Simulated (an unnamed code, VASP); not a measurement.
# TiO2: VASP beside the unnamed code

```
Ti O
1.0
    -1.97225    1.97225    5.02030
     1.97225   -1.97225    5.02030
     1.97225    1.97225   -5.02030
Ti O
2 4
Direct
  0.00000 0.00000 0.00000
  0.75000 0.25000 0.50000
  0.20523 0.20523 0.00000
  0.95523 0.45523 0.50000
  0.54477 0.04477 0.50000
  0.79477 0.79477 0.00000
```

Alike in both runs: task single point; functional PBE; k mesh 8 × 8 × 8; occupations gaussian, width 0.05 eV; no spin polarisation; Hubbard terms Ti d U = 4.0 eV.

|  | VASP | unnamed code |
| --- | --- | --- |
| version | VASP 6.6.1 | unnamed code |
| potentials or method | VASP PAW PBE potentials, release 64 (Ti_sv, O) | scalar-relativistic, plane waves, PAW |
| plane-wave cutoff (eV) | 520 | 520 |
| valence electrons in the cell | 48 | 48 |

```csv
,VASP,unnamed code,unnamed code less VASP
gap on the k mesh at the Fermi level (eV),2.40,2.37,-0.034
least direct gap on the mesh (eV),2.66,2.62,-0.037
pressure (GPa),-12.2,-15.1,-2.92
"traceless stress, the component that is largest in VASP (GPa)",-0.55,-0.16,+0.393
rms of the force components (eV/Å),0.125,0.189,+0.0641
```

The programs project onto different local orbitals, so the same U acts differently, and such runs can settle in different states. Atom by atom the forces differ by 0.064 eV/Å (rms over components).

Run times:

|  | VASP | unnamed code |
| --- | --- | --- |
| wall time | not given | 13 s |
| run on | 1 core | 2 threads |
| processor | Intel Xeon 8259CL | Arm Neoverse V1 |
| launch command | `mpirun -np 1 vasp_std > vasp.out` | `dft run input.yaml --threads 2 --pin off --max-ram 4096MiB --backend cpu --events-out ev --progress --plain --runs-dir out` |

Each run was timed once on a host shared with other jobs, which can slow it. A time includes anything else that the run computed. The unnamed code was a development build. These times show the scale of the cost.
